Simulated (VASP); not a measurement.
Input of a VASP 6.6.1 run:

File INCAR:

```
SYSTEM = InGa3Se2
PREC = Accurate ; ENCUT = 520
EDIFF = 1E-6 ; ISMEAR = 0
SIGMA = 0.1 ; LREAL = .False.
LASPH = .True. ; NELM = 60
ALGO = Fast ; ISIF = 2
LWAVE = .False. ; LCHARG = .False.
GGA = PE ; NBANDS = 41
```

The input KPOINTS:

```
regular mesh
0
Gamma
  6 6 10
  0 0 0
```

Contents of POSCAR:

```
InGa3Se2
1.0
    6.1986204482      0.0000000000      0.0000000000
   -3.0993102241      5.3681627765      0.0000000000
    0.0000000000      0.0000000000      4.4360292154
In Ga Se
1 3 2
Direct
    0.0000000000      0.0000000000      0.0000000000
    0.5000000000      0.0000000000      0.5000000000
    0.5000000000      0.5000000000      0.5000000000
    0.0000000000      0.5000000000      0.5000000000
    0.3333333333      0.6666666667      0.0000000000
    0.6666666667      0.3333333333      0.0000000000
```

Potentials or basis: VASP PAW PBE potentials, release 64 (In_d, Ga_d, Se).

Launch:

```sh
$ cat potpaw_PBE.64/In_d/POTCAR potpaw_PBE.64/Ga_d/POTCAR potpaw_PBE.64/Se/POTCAR > POTCAR
$ mpirun -np 1 vasp_std > vasp.out
```

Problem. What does it give for the band gap on the k mesh?

Solution. Zero (bands 32 and 33 overlap by 1.06 eV).

Problem. Estimate the pressure.

Solution. 0.0 GPa.

Caveat: spin-orbit coupling is left out, which moves the levels of the heavy elements.

The PBE single point behind this (6 atoms in its input) took 10 min (wall time) on one MPI rank of virtual AMD Turin. The host was shared with other jobs, which can slow a run.
